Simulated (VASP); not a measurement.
# Sb (P6_3/mmc) in VASP: a series of runs

The runs below take Sb through single point, with revPBE.

Everything below comes from runs of VASP 6.6.1. Logs are shortened: lines on timing, memory, paths and dates and some standing lists are left out, and cuts for length are marked.

### Step 1. The cell of the first run

The structure is hexagonal, space group P6_3/mmc (No. 194). Conventional cell: a = 3.360 Å, b = 3.360 Å, c = 11.408 Å, α = 90.00°, β = 90.00°, γ = 120.00°. Within 4.4 Å of Sb (site symmetry -3m) lie 12 Sb at 3.36 to 3.45 Å. Within 4.4 Å of Sb (site symmetry -6m2) lie 12 Sb at 3.36 to 3.45 Å.

This isn't the form of Sb at room conditions, which is rhombohedral.

### Step 2. Single point, revPBE

File INCAR:

```
  PREC = Accurate
  ENCUT = 520
  EDIFF = 1E-6
  ISMEAR = -1
  SIGMA = 0.1
  LREAL = F
  LASPH = T
  NELM = 60
  ALGO = Normal
  ISIF = 2
  LWAVE = F
  LCHARG = T
  GGA = RE
  LELF = T
  LVHAR = T
  NBANDS = 18
```

File KPOINTS:

```
Automatic mesh
0
Gamma
  11 11 3
```

File POSCAR:

```
Sb
1.0
    3.3600477519      0.0000000000      0.0000000000
   -1.6800238759      2.9098867111      0.0000000000
    0.0000000000      0.0000000000     11.4077765522
Sb
4
Direct
    0.0000000000      0.0000000000      1.0000000000
    0.0000000000      0.0000000000      0.5000000000
    0.3333333333      0.6666666667      0.2500000000
    0.6666666667      0.3333333333      0.7500000000
```

Potentials or basis: VASP PAW PBE potentials, release 64 (Sb).

Launch:

```bash
$ cat potpaw_PBE.64/Sb/POTCAR > POTCAR
$ mpirun -np 1 vasp_std > vasp.out
```

OUTCAR:

```text
PREC = Accurate
   ENCUT = 520
   EDIFF = 1E-6
   ISMEAR = -1
   LREAL = F
   LASPH = T
   NELM = 60
   ISIF = 2
   GGA = RE

 ion  position               nearest neighbor table
   1  0.000  0.000  0.000-   3 3.45   4 3.45   3 3.45   4 3.45   4 3.45   3 3.45
   2  0.000  0.000  0.500-   3 3.45   4 3.45   3 3.45   4 3.45   4 3.45   3 3.45
   3  0.333  0.667  0.250-   1 3.45   2 3.45   1 3.45   2 3.45   1 3.45   2 3.45
   4  0.667  0.333  0.750-   1 3.45   2 3.45   1 3.45   2 3.45   1 3.45   2 3.45

  LATTYP: Found a hexagonal cell.
 ALAT       =     3.3600477519
 C/A-ratio  =     3.3951233418

  Lattice vectors:

 A1 = (   3.3600477519,   0.0000000000,   0.0000000000)
 A2 = (  -1.6800238759,   2.9098867111,   0.0000000000)
 A3 = (   0.0000000000,   0.0000000000,  11.4077765522)

Analysis of symmetry for initial positions (statically):
=====================================================================
 Subroutine PRICEL returns:
 Original cell was already a primitive cell.

 Routine SETGRP: Setting up the symmetry group for a
 hexagonal supercell.

 Subroutine GETGRP returns: Found 24 space group operations
 (whereof 12 operations were pure point group operations)
 out of a pool of 24 trial point group operations.

The static configuration has the point symmetry D_3d.
 The point group associated with its full space group is D_6h.

Analysis of symmetry for dynamics (positions and initial velocities):
=====================================================================
 Subroutine PRICEL returns:
 Original cell was already a primitive cell.

 Routine SETGRP: Setting up the symmetry group for a
 hexagonal supercell.

 Subroutine GETGRP returns: Found 24 space group operations
 (whereof 12 operations were pure point group operations)
 out of a pool of 24 trial point group operations.

The dynamic configuration has the point symmetry D_3d.
 The point group associated with its full space group is D_6h.

 Subroutine INISYM returns: Found 24 space group operations
 (whereof 12 operations are pure point group operations),
 and found     1 'primitive' translations

----------------------------------------------------------------------------------------

                                     Primitive cell

  volume of cell :     111.5379

  direct lattice vectors                    reciprocal lattice vectors
     3.360047752  0.000000000  0.000000000     0.297614818  0.171827995  0.000000000
    -1.680023876  2.909886711  0.000000000     0.000000000  0.343655991  0.000000000
     0.000000000  0.000000000 11.407776552     0.000000000  0.000000000  0.087659501

  length of vectors
     3.360047752  3.360047752 11.407776552     0.343655991  0.343655991  0.087659501

  position of ions in fractional coordinates (direct lattice)
     0.000000000  0.000000000  0.000000000
     0.000000000  0.000000000  0.500000000
     0.333333333  0.666666667  0.250000000
     0.666666667  0.333333333  0.750000000

  ion indices of the primitive-cell ions
   primitive index   ion index
                 1           1
                 2           2
                 3           3
                 4           4

----------------------------------------------------------------------------------------

 KPOINTS: Automatic mesh

Automatic generation of k-mesh.
 Grid dimensions read from file:
 generate k-points for:   11   11    3

 Generating k-lattice:

  Cartesian coordinates                     Fractional coordinates (reciprocal lattice)
     0.027055893  0.015620727  0.000000000     0.090909091 -0.000000000  0.000000000
     0.000000000  0.031241454  0.000000000     0.000000000  0.090909091  0.000000000
     0.000000000  0.000000000  0.029219834     0.000000000  0.000000000  0.333333333

  Length of vectors
     0.031241454  0.031241454  0.029219834

  Shift w.r.t. Gamma in fractional coordinates (k-lattice)
     0.000000000  0.000000000  0.000000000

 Subroutine IBZKPT returns following result:
 ===========================================

 Found     32 irreducible k-points:

 Following reciprocal coordinates:
            Coordinates               Weight
  0.000000  0.000000  0.000000      1.000000
  0.090909  0.000000  0.000000      6.000000
  0.181818  0.000000  0.000000      6.000000
  0.272727  0.000000  0.000000      6.000000
  0.363636 -0.000000  0.000000      6.000000
  0.454545 -0.000000  0.000000      6.000000
[... 16 lines left out ...]
  0.090909  0.090909  0.333333     12.000000
  0.181818  0.090909  0.333333     24.000000
 [... further k-points ...]
   k-points           NKPTS =     32   k-points in BZ     NKDIM =     32   number of bands    NBANDS=     18
   number of dos      NEDOS =    301   number of ions     NIONS =      4
   total plane-waves  NPLWV =  70560
   dimension x,y,z NGX =    28 NGY =   28 NGZ =   90
   dimension x,y,z NGXF=    56 NGYF=   56 NGZF=  180
   ions per type =               4
   NGX,Y,Z   is equivalent  to a cutoff of  13.85, 13.85, 13.12 a.u.
   NGXF,Y,Z  is equivalent  to a cutoff of  27.71, 27.71, 26.23 a.u.
 SYSTEM =  unknown system
   PREC   = accura    normal or accurate (medium, high low for compatibility)
   ISTART =      0    job   : 0-new  1-cont  2-samecut
   ICHARG =      2    charge: 1-file 2-atom 10-const
   ISPIN  =      1    spin polarized calculation?
   LNONCOLLINEAR =      F non collinear calculations
   LSORBIT =      F    spin-orbit coupling
   LASPH  =      T    aspherical Exc in radial PAW
   ENCUT  =  520.0 eV  38.22 Ry    6.18 a.u.   6.25  6.25 21.21*2*pi/ulx,y,z
   NELM   =     60;   NELMIN=  2; NELMDL= -5     # of ELM steps
   EDIFF  = 0.1E-05   stopping-criterion for ELM
   LREAL  =      F    real-space projection
   EDIFFG = 0.1E-04   stopping-criterion for IOM
   NSW    =      0    number of steps for IOM
   IBRION =     -1    ionic relax: 0-MD 1-quasi-New 2-CG
   NFREE  =      0    steps in history (QN), initial steepest desc. (CG)
   ISIF   =      2    stress and relaxation
   ISYM   =      2    0-nonsym 1-usesym 2-fastsym
   POTIM  = 0.5000    time-step for ionic-motion
   TEBEG  =    0.0;   TEEND  =   0.0 temperature during run
   PSTRESS=    0.0 pullay stress
   NELECT =      20.0000    total number of electrons
   NUPDOWN=      -1.0000    fix difference up-down
   EMIN   =  10.00;   EMAX   =-10.00  energy-range for DOS
[... 31 lines left out ...]

  energy without entropy =      -14.06243013  energy(sigma->0) =      -14.10627296

 E-fermi :   8.1814     XC(G=0): -10.0492

 val. band max:        8.0886179068   @ k =   0.4545   0.0909   0.3333
 cond. band min:       8.1964077418   @ k =   0.3636   0.2727   0.3333
 fundamental gap:      0.1077898350
 Fermi energy:         8.1813915397

 k-point     1 :       0.0000    0.0000    0.0000
  band No.  band energies     occupation
      1      -4.5047      2.00000
      2      -3.4122      2.00000
      3      -3.4043      2.00000
      4      -1.2809      2.00000
      5       2.5041      2.00000
      6       6.9253      1.99999
[... 10 lines left out ...]
     17      16.2828      0.00000
     18      16.6005      0.00000

 k-point     2 :       0.0909    0.0000    0.0000
  band No.  band energies     occupation
      1      -4.3595      2.00000
      2      -3.2692      2.00000
      3      -3.2614      2.00000
      4      -1.1503      2.00000
      5       2.6548      2.00000
      6       7.0316      1.99998
[... 10 lines left out ...]
     17      16.0034      0.00000
     18      16.4586      0.00000

 k-point     3 :       0.1818    0.0000    0.0000
  band No.  band energies     occupation
      1      -3.9261      2.00000
      2      -2.8439      2.00000
      3      -2.8365      2.00000
      4      -0.7681      2.00000
      5       3.1020      2.00000
      6       7.2435      1.99983
[... 10 lines left out ...]
     17      14.7152      0.00000
     18      15.3161      0.00000

 k-point     4 :       0.2727    0.0000    0.0000
  band No.  band energies     occupation
      1      -3.2147      2.00000
      2      -2.1525      2.00000
      3      -2.1465      2.00000
      4      -0.1808      2.00000
      5       3.8225      2.00000
      6       5.9410      2.00000
[... 10 lines left out ...]
     17      13.7527      0.00000
     18      14.4550      0.00000

 k-point     5 :       0.3636   -0.0000    0.0000
  band No.  band energies     occupation
      1      -2.2578      2.00000
      2      -1.2533      2.00000
      3      -1.2507      2.00000
      4       0.4221      2.00000
      5       4.0958      2.00000
      6       4.4066      2.00000
[... 10 lines left out ...]
     17      13.1377      0.00000
     18      13.7025      0.00000

 k-point     6 :       0.4545   -0.0000    0.0000
  band No.  band energies     occupation
      1      -1.1973      2.00000
      2      -0.4790      2.00000
      3      -0.3828      2.00000
      4       0.4926      2.00000
      5       2.9289      2.00000
      6       3.2059      2.00000
[... 10 lines left out ...]
     17      12.8394      0.00000
     18      13.0678      0.00000

 k-point     7 :       0.0909    0.0909    0.0000
  band No.  band energies     occupation
      1      -4.0701      2.00000
      2      -2.9850      2.00000
      3      -2.9774      2.00000
      4      -0.8936      2.00000
      5       2.9540      2.00000
      6       7.2069      1.99988
[... 10 lines left out ...]
     17      15.9038      0.00000
     18      16.3841      0.00000

 k-point     8 :       0.1818    0.0909    0.0000
  band No.  band energies     occupation
      1      -3.4971      2.00000
      2      -2.4255      2.00000
      3      -2.4187      2.00000
      4      -0.4047      2.00000
      5       3.5410      2.00000
      6       6.9651      1.99999
[... 10 lines left out ...]
     17      15.2246      0.00000
     18      15.5146      0.00000
[... 229 lines left out ...]
     17      14.7248      0.00000
     18      14.8757      0.00000

 k-point    20 :       0.2727    0.0000    0.3333
  band No.  band energies     occupation
      1      -3.0932      2.00000
      2      -2.7327      2.00000
      3      -1.3890      2.00000
      4      -0.5914      2.00000
      5       4.4097      2.00000
      6       5.5667      2.00000
[... 10 lines left out ...]
     17      13.8155      0.00000
     18      14.0158      0.00000

 k-point    21 :       0.3636   -0.0000    0.3333
  band No.  band energies     occupation
      1      -2.1414      2.00000
      2      -1.7984      2.00000
      3      -0.5630      2.00000
      4       0.1098      2.00000
      5       3.9887      2.00000
      6       4.2572      2.00000
[... 10 lines left out ...]
     17      13.2460      0.00000
     18      13.5111      0.00000

 k-point    22 :       0.4545   -0.0000    0.3333
  band No.  band energies     occupation
      1      -1.1019      2.00000
      2      -0.8313      2.00000
      3       0.0046      2.00000
      4       0.3537      2.00000
      5       3.0034      2.00000
      6       3.3708      2.00000
[... 10 lines left out ...]
     17      12.9672      0.00000
     18      13.3280      0.00000

 k-point    23 :       0.0909    0.0909    0.3333
  band No.  band energies     occupation
      1      -3.9465      2.00000
      2      -3.5790      2.00000
      3      -2.1926      2.00000
      4      -1.3459      2.00000
      5       3.6566      2.00000
      6       5.2428      2.00000
[... 10 lines left out ...]
     17      15.9451      0.00000
     18      16.0908      0.00000

 k-point    24 :       0.1818    0.0909    0.3333
  band No.  band energies     occupation
      1      -3.3747      2.00000
      2      -3.0114      2.00000
      3      -1.6501      2.00000
      4      -0.8323      2.00000
      5       4.1900      2.00000
      6       5.6243      2.00000
[... 10 lines left out ...]
     17      15.1723      0.00000
     18      15.3619      0.00000

 [... further k-points ...]

------------------------ aborting loop because EDIFF is reached ----------------------------------------

  FORCE on cell =-STRESS in cart. coord.  units (eV):
  Direction    XX          YY          ZZ          XY          YZ          ZX
  --------------------------------------------------------------------------------------
  -------------------------------------------------------------------------------------
  Total       -0.1309781     -0.1309781     -0.1318470     -0.0000000     -0.0000000      0.0000000
  in kB       -1.8814240     -1.8814240     -1.8939060     -0.0000000     -0.0000000      0.0000000
  external PRESSURE =      -1.8855847 kB  Pullay stress =       0.0000000 kB

 VOLUME and BASIS-vectors are now :
 -----------------------------------------------------------------------------
  energy-cutoff  :      520.00
  volume of cell :      111.54
      direct lattice vectors                 reciprocal lattice vectors
     3.360047752  0.000000000  0.000000000     0.297614818  0.171827995  0.000000000
    -1.680023876  2.909886711  0.000000000     0.000000000  0.343655991  0.000000000
     0.000000000  0.000000000 11.407776552     0.000000000  0.000000000  0.087659501

 POSITION                                       TOTAL-FORCE (eV/Angst)
 -----------------------------------------------------------------------------------
      0.00000      0.00000      0.00000        -0.000000     -0.000000      0.000000
      0.00000      0.00000      5.70389        -0.000000     -0.000000      0.000000
     -0.00000      1.93992      2.85194         0.000000     -0.000000      0.000000
      1.68002      0.96996      8.55583        -0.000000      0.000000     -0.000000
 -----------------------------------------------------------------------------------
    total drift:                                0.000000     -0.000000      0.000000

  FREE ENERGIE OF THE ION-ELECTRON SYSTEM (eV)
  ---------------------------------------------------
  free  energy   TOTEN  =       -14.1501157972 eV

  energy  without entropy=      -14.0624301258  energy(sigma->0) =      -14.10627296
```

It took 28 s on 1 thread of AMD EPYC 9R45 (Zen 5), shared host; peak memory 0.23 GiB.

Results:

| Property | Result |
| --- | --- |
| Free energy | -14.1501 eV |
| Pressure | -0.2 GPa |
| Band gap on the k mesh | zero (bands 10 and 11 overlap by 6.69 eV) |

Caveat: the PAW data sets were made with another functional, which shifts forces and pressure a little; spin-orbit coupling is left out, which moves the levels of the heavy elements.

### Step 3. Single point, revPBE (24.54 Å³/atom)

This run uses another cell than the first one, of 24.54 Å³/atom.

File INCAR:

```
SYSTEM = Sb
PREC = Accurate ; ENCUT = 520
EDIFF = 1E-6 ; ISMEAR = -1
SIGMA = 0.1 ; LREAL = .False.
LASPH = .True. ; NELM = 80
ALGO = Normal ; ISIF = 2
LWAVE = .False. ; LCHARG = .True.
GGA = RE ; LELF = .True.
LVHAR = .True. ; NBANDS = 18
```

File KPOINTS:

```
Automatic mesh
0
Gamma
  14 14 4
  0 0 0
```

File POSCAR:

```
Sb
1.0
    3.2198799038      0.0000000000      0.0000000000
   -1.6099399519      2.7884977938      0.0000000000
    0.0000000000      0.0000000000     10.9318894195
Sb
4
Direct
    0.0000000000      0.0000000000      1.0000000000
    0.0000000000      0.0000000000      0.5000000000
    0.3333333333      0.6666666667      0.2500000000
    0.6666666667      0.3333333333      0.7500000000
```

Potentials or basis: VASP PAW PBE potentials, release 64 (Sb).

Launch:

```bash
$ cat potpaw_PBE.64/Sb/POTCAR > POTCAR
$ mpirun -np 1 vasp_std > vasp.out
```

It took 42 s on 1 thread of AMD EPYC 9R45 (Zen 5), shared host; peak memory 0.23 GiB.

The run converged. Its results:

| Property | Result |
| --- | --- |
| Free energy | -13.7996 eV |
| Pressure | 9.5 GPa |
| Band gap on the k mesh | zero (bands 10 and 11 overlap by 7.86 eV) |

Stress tensor (GPa, compression positive):
```
9.92 0.00 0.00
0.00 9.92 0.00
0.00 0.00 8.73
```

Levels at points of the mesh, in eV from the Fermi level:
```tsv
k point	band 7	band 8	band 9	band 10	band 11	band 12	band 13	band 14
(0.00, 0.00, 0.00)	-1.34	4.51	4.51	5.24	5.24	5.31	5.31	5.37
(0.50, 0.00, 0.00)	-4.34	-3.94	-2.07	-1.18	0.68	1.76	1.94	1.96
(0.00, 0.00, 0.50)	2.57	2.57	4.72	4.72	4.72	4.72	5.92	5.92
(0.50, 0.00, 0.50)	-4.98	-4.98	-0.59	-0.59	1.00	1.00	1.01	1.01
```

Caveat: the cell stands under pressure; the PAW data sets were made with another functional, which shifts forces and pressure a little; spin-orbit coupling is left out, which moves the levels of the heavy elements.

### Step 4. Single point, revPBE (25.65 Å³/atom)

This run uses another cell than the first one, of 25.65 Å³/atom.

File INCAR:

```
SYSTEM = Sb
PREC     = Accurate       ! precision mode
ENCUT    = 520            ! plane-wave cutoff, eV
EDIFF    = 1E-6           ! SCF threshold, eV
ISMEAR   = -1             ! smearing method
SIGMA    = 0.1            ! smearing width, eV
LREAL    = .False.        ! projectors in reciprocal space
LASPH    = .True.         ! aspherical terms in the spheres
NELM     = 100            ! most SCF steps
ALGO     = Normal         ! electronic algorithm
ISIF     = 2              ! what is computed and relaxed
LWAVE    = .False.        ! write WAVECAR
LCHARG   = .False.        ! write CHGCAR
GGA      = RE             ! functional
NBANDS   = 18             ! bands
```

File KPOINTS:

```
regular mesh
0
Gamma
  14 14 4
  0 0 0
```

File POSCAR:

```
Sb
1.0
    3.2679448990      0.0000000000      0.0000000000
   -1.6339724495      2.8301233007      0.0000000000
    0.0000000000      0.0000000000     11.0950760067
Sb
4
Direct
    0.0000000000      0.0000000000      1.0000000000
    0.0000000000      0.0000000000      0.5000000000
    0.3333333333      0.6666666667      0.2500000000
    0.6666666667      0.3333333333      0.7500000000
```

Launch:

```bash
$ cat potpaw_PBE.64/Sb/POTCAR > POTCAR
$ mpirun -np 1 vasp_std > vasp.out
```

Wall time 42 s (1 thread of AMD EPYC 9R45 (Zen 5), shared host); peak memory 0.23 GiB.

Results (log left out):

| Quantity | Value |
| --- | --- |
| Free energy | -14.0067 eV |
| Pressure | 5.5 GPa |
| Band gap on the k mesh | zero (bands 10 and 11 overlap by 7.44 eV) |

Stress tensor (GPa, compression positive):
```
5.78 0.00 0.00
0.00 5.78 0.00
0.00 0.00 4.97
```

Levels at points of the mesh, in eV from the Fermi level:
```tsv
k point	band 8	band 9	band 10	band 11	band 12	band 13
(0.00, 0.00, 0.00)	4.26	4.26	4.95	4.95	5.01	5.01
(0.50, 0.00, 0.00)	-3.82	-1.94	-1.10	0.66	1.65	1.85
(0.00, 0.00, 0.50)	2.43	4.46	4.46	4.46	4.46	5.59
(0.50, 0.00, 0.50)	-4.77	-0.57	-0.57	0.98	0.98	0.98
```

Caveat: the cell stands under pressure; the PAW data sets were made with another functional, which shifts forces and pressure a little; spin-orbit coupling is left out, which moves the levels of the heavy elements.

### Step 5. Overview

| cell | k mesh | gap on the mesh (eV) | pressure (GPa) |
| --- | --- | --- | --- |
| a = 3.360, b = 3.360, c = 11.408 Å, angles 90.0, 90.0, 120.0°, 4 atoms | 11 × 11 × 3 | none | -0.2 |
| a = 3.220, b = 3.220, c = 10.932 Å, angles 90.0, 90.0, 120.0°, 4 atoms | 14 × 14 × 4 | none | 9.5 |
| a = 3.268, b = 3.268, c = 11.095 Å, angles 90.0, 90.0, 120.0°, 4 atoms | 14 × 14 × 4 | none | 5.5 |

Alike in all rows: task single point; level revPBE; potentials or basis VASP PAW PBE potentials, release 64 (Sb); no spin polarisation; cutoff (eV) 520; smearing fermi-dirac 0.1 eV.

Caveats: the PAW data sets were made with another functional, which shifts forces and pressure a little; spin-orbit coupling is left out, which moves the levels of the heavy elements; the cell stands under pressure (at least some runs).

Absolute energies hang on the potentials; compare differences alone.

The gap in the log of VASP goes by the Fermi energy; the results here count the filled bands.